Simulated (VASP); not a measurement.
Here is a VASP 6.6.1 calculation.

INCAR

```
SYSTEM = CsI
PREC = Accurate
ENCUT = 500
EDIFF = 1E-6
ISMEAR = 0
SIGMA = 0.02
LREAL = .FALSE.
LASPH = .TRUE.
NELM = 120
ALGO = Normal
ISIF = 2
LWAVE = .FALSE.
LCHARG = .FALSE.
GGA = PE
NBANDS = 15
GGA_COMPAT = .FALSE.
```

The input KPOINTS:

```
regular mesh
0
G
  6 6 6
  0 0 0
```

Contents of POSCAR:

```
CsI
1.0
    0.0000000000      3.9662256719      3.9662256719
    3.9662256719      0.0000000000      3.9662256719
    3.9662256719      3.9662256719      0.0000000000
Cs I
1 1
Direct
    0.0000000000      0.0000000000      0.0000000000
    0.5000000000      0.5000000000      0.5000000000
```

Potentials or basis: VASP PAW PBE potentials, release 64 (Cs_sv, I).

Run with:

```console
$ cat potpaw_PBE.64/Cs_sv/POTCAR potpaw_PBE.64/I/POTCAR > POTCAR
$ mpirun -np 1 vasp_std > vasp.out
```

Question: Estimate the pressure.

Answer: -0.2 GPa.

Question: What does it give for the band gap on the k mesh?

Answer: 3.80 eV.

Caveat: spin-orbit coupling is left out, which moves the levels of the heavy elements. A k mesh can miss the band edges.

Timing: the PBE single point behind this (2 atoms in its input) took 30 s of wall time on one MPI rank of Intel Xeon Platinum 8259CL (Skylake/Cascade Lake). The host was shared, so the time is rough.
